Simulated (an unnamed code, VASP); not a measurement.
## Two plane-wave programs on Ir12S

Contents of INCAR:

```
SYSTEM = Ir12S
  PREC = Accurate
  ENCUT = 520
  EDIFF = 1E-7
  ISMEAR = 0
  SIGMA = 0.1
  LREAL = .FALSE.
  LASPH = .TRUE.
  NELM = 80
  ALGO = Normal
  ISIF = 2
  LWAVE = .FALSE.
  LCHARG = .TRUE.
  LDIPOL = .TRUE.
  IDIPOL = 3
  DIPOL = 0.5 0.5 0.295
  GGA = PE
  IVDW = 12
  LELF = .TRUE.
  LVHAR = .TRUE.
  LVACPOTAV = .TRUE.
  NBANDS = 69
```

Contents of KPOINTS:

```
Automatic mesh
0
G
  5 5 1
  0 0 0
```

Contents of POSCAR:

```
Ir12S
1.0
    5.4309029918      0.0000000000      0.0000000000
    0.0000000000      5.4309029918      0.0000000000
    0.0000000000      0.0000000000     21.0013955423
Ir S
12 1
Direct
    0.2500000000      0.2500000000      0.1904635333
    0.2500000000      0.7500000000      0.1904635333
    0.7500000000      0.2500000000      0.1904635333
    0.7500000000      0.7500000000      0.1904635333
    0.0000000000      0.0000000000      0.2785823619
    0.0000000000      0.5000000000      0.2785823619
    0.5000000000      0.0000000000      0.2785823619
    0.5000000000      0.5000000000      0.2785823619
    0.2500000000      0.2500000000      0.3667087517
    0.2500000000      0.7500000000      0.3667087517
    0.7500000000      0.2500000000      0.3667087517
    0.7500000000      0.7500000000      0.3667087517
    0.4166666667      0.4166666667      0.4857484600
```

Input for the unnamed code:

```yaml
crystal:
  lattice:
    - [5.4309029918, 0.0, 0.0]
    - [0.0, 5.4309029918, 0.0]
    - [0.0, 0.0, 21.0013955423]
  atoms:
    - { symbol: Ir, position: [0.25, 0.25, 0.1904635333] }
    - { symbol: Ir, position: [0.25, 0.75, 0.1904635333] }
    - { symbol: Ir, position: [0.75, 0.25, 0.1904635333] }
    - { symbol: Ir, position: [0.75, 0.75, 0.1904635333] }
    - { symbol: Ir, position: [0.0, 0.0, 0.2785823619] }
    - { symbol: Ir, position: [0.0, 0.5, 0.2785823619] }
    - { symbol: Ir, position: [0.5, 0.0, 0.2785823619] }
    - { symbol: Ir, position: [0.5, 0.5, 0.2785823619] }
    - { symbol: Ir, position: [0.25, 0.25, 0.3667087517] }
    - { symbol: Ir, position: [0.25, 0.75, 0.3667087517] }
    - { symbol: Ir, position: [0.75, 0.25, 0.3667087517] }
    - { symbol: Ir, position: [0.75, 0.75, 0.3667087517] }
    - { symbol: S, position: [0.4166666667, 0.4166666667, 0.48574846] }
basis:
  ecutwfc: 420
kpoints:
  mp_grid: { grid: [5, 5, 1] }
hamiltonian:
  xc: pbe
  pseudopotentials: { kind: paw, paw: { folder: soft_1 } }
  dispersion: d3bj
scf:
  occupations: { method: gaussian, width: 0.1 }
output:
  forces: true
  eigenvalues: true
efield:
  axis: 3
  dipole_correction: true
  ramp_width: 0.04
```

Alike in both runs: task single point; functional PBE; dispersion D3(BJ); k mesh 5 × 5 × 1; occupations gaussian, width 0.1 eV; no spin polarisation.

|  | VASP | unnamed code |
| --- | --- | --- |
| version | VASP 6.6.1 | unnamed code |
| potentials or method | VASP PAW PBE potentials, release 64 (Ir, S) | scalar-relativistic, plane waves, PAW |
| plane-wave cutoff (eV) | 520 | 420 |
| valence electrons in the cell | 114 | 210 |

The unnamed code gave:

```
gap on the k mesh at the Fermi level (eV)  : none
rms of the force components (eV/Å)         : 0.716
work function, face that differs most (eV) : 6.08
```

Estimate VASP's values.

gap on the k mesh at the Fermi level (eV): none; rms of the force components (eV/Å): 0.723; work function, face that differs most (eV): 6.09.

Atom by atom the forces differ by 0.024 eV/Å (rms over components). A gap of «none» marks a metal or a gap that the smearing closes. VASP's potentials hold 114 valence electrons a cell and the unnamed code's 210, so a difference there can come from the potentials and not from the codes.

Neither program's run includes spin-orbit coupling.

Time and hardware:

|  | unnamed code | VASP |
| --- | --- | --- |
| wall time | 70 s | not given |
| run on | 2 threads | 1 core |
| processor | Arm Neoverse N1 | Intel Xeon 6975P-C (Granite Rapids) |
| launch command | `dft run input.yaml --threads 2 --pin off --max-ram 6144MiB --backend cpu --events-out ev --progress --plain --runs-dir out` | `mpirun -np 1 vasp_std > vasp.out` |

Each run was timed once on a host shared with other jobs, which can slow it. A run may also have computed things that aren't shown. The unnamed code was a development build. These times show the scale of the cost.
